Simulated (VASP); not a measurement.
A run of VASP 6.6.1:

File POSCAR:

```
Si12O25
1.0
   -2.5104095100      4.3481568300      5.5092742100
    5.0208190300      0.0000000000      5.5092742100
    5.0208190300      8.6963136500      0.0000000000
Si O
12 25
Direct
    0.4007036800      0.9357367200      0.0525937300
    0.8935450400      0.4411165000      0.2955307000
   -0.0070981000      0.0183113400      0.2596504300
    0.4916597000      0.5354074600      0.0161459900
    0.0798574200      0.5917369500      0.4621108900
    0.5871016300      0.1021036600      0.1976196300
    0.4075521600      0.9321801800      0.5280481600
    0.9093161700      0.4360785100      0.7914059000
    0.0045782900      0.0106039300      0.7542942800
    0.4869459600      0.5005150000      0.5274003800
    0.0817721400      0.5931380900      0.9646915900
    0.5929052800      0.0700788300      0.6986295700
    0.0431869500      0.4861144600      0.3596096000
    0.5600387800      1.0217791400      0.0726265200
    0.0565580300      0.8250118200      0.3849406500
    0.5406043900      0.3374967000      0.1541529600
    0.1773300900      0.0443793600      0.1143703500
    0.6683605800      0.5121347200      0.3821692100
    0.2981629200      0.4923695300      0.4856123000
    0.8114871200      1.0045730100      0.2117606600
    0.4309506800      0.7010980600      0.1114318100
    0.9364237000      0.2060453000      0.3236260800
    0.4385393500      0.0145305700      0.3518791700
    0.9206184600      0.5534775500      0.1226487500
    0.0517329500      0.4879589300      0.8581565300
    0.5583227600      1.0101300000      0.5701429500
    0.0503932900      0.8272857600      0.8907711100
    0.5320379700      0.3089359300      0.6625457700
    0.1811749000      0.0160724200      0.6058936600
    0.6835530500      0.4712932200      0.8850030100
    0.2997855300      0.5067000800      0.9879275700
    0.8126044700      1.0011488700      0.7163201800
    0.4458890900      0.6952331400      0.5812051600
    0.9770421700      0.2041238900      0.8032290700
    0.4290109100     -0.0076341300      0.8647390300
    0.9223707400      0.5624254000      0.6220897000
    0.5392362000     -0.2240775600      0.8415189900
```

INCAR.step1

```
ALGO = Normal
EDIFF = 1E-5
ENCUT = 520
GGA = PE
GGA_COMPAT = F
ISIF = 2
ISMEAR = -1
LASPH = T
LREAL = Auto
LWAVE = T
NBANDS = 123
NELM = 120
PREC = Accurate
SIGMA = 0.01
```

Contents of INCAR.step2:

```
AEXX = 0.25
ALGO = Normal
EDIFF = 1E-6
ENCUT = 520
GGA = PE
GGA_COMPAT = F
ISIF = 2
ISMEAR = -1
ISTART = 1
LASPH = T
LCHARG = T
LELF = T
LHFCALC = T
LREAL = Auto
LVHAR = T
LWAVE = F
NBANDS = 123
NELM = 120
PREC = Accurate
PRECFOCK = Fast
SIGMA = 0.01
```

The input KPOINTS:

```
k-points
0
Gamma
  1 1 1
```

Potentials or basis: VASP PAW PBE potentials, release 64 (Si, O).

The run is started by

```console
$ cat potpaw_PBE.64/Si/POTCAR potpaw_PBE.64/O/POTCAR > POTCAR
$ cp INCAR.step1 INCAR
$ mpirun -np 1 vasp_gam > vasp.out
$ cp INCAR.step2 INCAR
$ mpirun -np 1 vasp_gam > vasp.out
```

Hardware: 1 thread of Oxide Virtual Turin-like Processor, on a shared host.

**Question.** How long does it take, and how much memory?

**Answer.** Run time: 8.7 min on 1 thread of Oxide Virtual Turin-like Processor, with other jobs on the host, peak memory 0.53 GiB. Counts: k points 1.
